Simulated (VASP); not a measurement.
# Si2P: single point with PBE

The system is Si2P.

```
Si P
1.0
     1.82029   -3.15284    0.00000
    -5.46088   -3.15284    0.00000
     0.00000    0.00000  -11.71261
Si P
8 4
Direct
  0.50000 0.83333 0.75967
  0.00000 0.33333 0.75967
  0.00000 0.66667 0.24033
  0.50000 0.16667 0.24033
  0.50000 0.83333 0.96171
  0.00000 0.33333 0.96171
  0.00000 0.66667 0.03829
  0.50000 0.16667 0.03829
  0.00000 0.66667 0.67600
  0.50000 0.16667 0.67600
  0.50000 0.83333 0.32400
  0.00000 0.33333 0.32400
```

* Program: VASP 6.6.1
* Task: single point
* Functional: PBE
* Potentials or basis: VASP PAW PBE potentials, release 64 (Si, P)
* Cutoff: 500 eV
* k mesh: 4 × 2 × 1
* Occupations: gaussian, width 0.1 eV
* Spin: no spin polarisation
* Dipole correction: no
* Further INCAR settings: ALGO = Normal; EDIFF = 1e-06; NBANDS = 38

```
Pressure               : 0.1 GPa
Largest force          : 0.066 eV/Å
Band gap on the k mesh : 0.82 eV
```

Forces in eV/Å, atoms in the order of the input:
```
Si  -0.019 -0.011  0.062
Si  -0.019 -0.011  0.062
Si   0.019  0.011 -0.062
Si   0.019  0.011 -0.062
Si  -0.014 -0.008 -0.055
Si  -0.014 -0.008 -0.055
Si   0.014  0.008  0.055
Si   0.014  0.008  0.055
P    0.017  0.010 -0.039
P    0.017  0.010 -0.039
P   -0.017 -0.010  0.039
P   -0.017 -0.010  0.039
```

Stress tensor (GPa, compression positive):
```
-0.41 -0.66  0.01
-0.66  0.36  0.01
 0.01  0.01  0.28
```

Levels at points of the mesh, in eV from the valence-band top:
```tsv
k point	band 22	band 23	band 24	band 25	band 26	band 27	band 28	band 29	band 30	band 31
(0.00, 0.00, 0.00)	-1.52	-1.52	-0.91	0.00	0.00	0.82	0.82	1.42	1.58	1.98
(0.50, 0.00, 0.00)	-3.02	-2.00	-2.00	-1.29	-1.29	1.55	1.55	2.19	2.19	2.87
(0.00, 0.50, 0.00)	-1.47	-1.14	-1.14	-1.05	-1.05	1.06	1.06	1.52	1.52	2.74
(0.50, 0.50, 0.00)	-2.38	-1.71	-1.71	-1.56	-1.56	0.82	0.82	0.83	0.83	1.43
```

Wall time 72 s on 1 thread of AMD EPYC (Zen 3) (shared host), peak memory 0.31 GiB.

Caveat: the k points lie up to 0.54 Å⁻¹ apart; this functional lacks dispersion, which binds layers or chains, so the pressure and a relaxed spacing across them are unreliable. A k mesh can miss the band edges.
